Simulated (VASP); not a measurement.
Here is a VASP 6.6.1 calculation.

INCAR

```
PREC = Accurate
ENCUT = 600
EDIFF = 1E-6
ISMEAR = 0
SIGMA = 0.1
LREAL = False
LASPH = True
NELM = 200
ALGO = Normal
ISIF = 2
LWAVE = False
LCHARG = False
GGA = PE
NBANDS = 30
GGA_COMPAT = False
LMAXMIX = 6
```

File KPOINTS:

```
Automatic mesh
0
Gamma
  12 12 4
```

The input POSCAR:

```
Tb3Si2F
1.0
    4.7271625943      0.0000000000      0.0000000000
   -2.3635812971      4.0938428945      0.0000000000
    0.0000000000      0.0000000000     10.8261167418
Tb Si F
3 2 1
Direct
    0.0000000000      0.0000000000      0.1987965577
    0.0000000000      0.0000000000      0.8012034423
    0.0000000000      0.0000000000      0.5000000000
    0.3333333333      0.6666666667      0.5000000000
    0.6666666667      0.3333333333      0.5000000000
    0.0000000000      0.0000000000      0.0000000000
```

Potentials or basis: VASP PAW PBE potentials, release 64 (Tb_3, Si, F), 4f in core.

The run is started by

```sh
$ cat potpaw_PBE.64/Tb_3/POTCAR potpaw_PBE.64/Si/POTCAR potpaw_PBE.64/F/POTCAR > POTCAR
$ mpirun -np 1 vasp_std > vasp.out
```

(1) Predict the pressure.

(2) What does it give for the band gap on the k mesh?

(3) Predict the largest force.

## Answers

(1) 0.3 GPa.

(2) zero (bands 21 and 22 overlap by 0.41 eV).

(3) 0.144 eV/Å.

Caveat: spin-orbit coupling is left out, which moves the levels of the heavy elements; the 4f electrons are frozen in the core, so they carry no moment and show no levels; the run has no spin polarisation.

The PBE single point behind this (6 atoms in its input) took 5.2 min of wall time on one MPI rank of Intel Xeon 6975P-C (Granite Rapids). The host was shared with other jobs, which can slow a run.
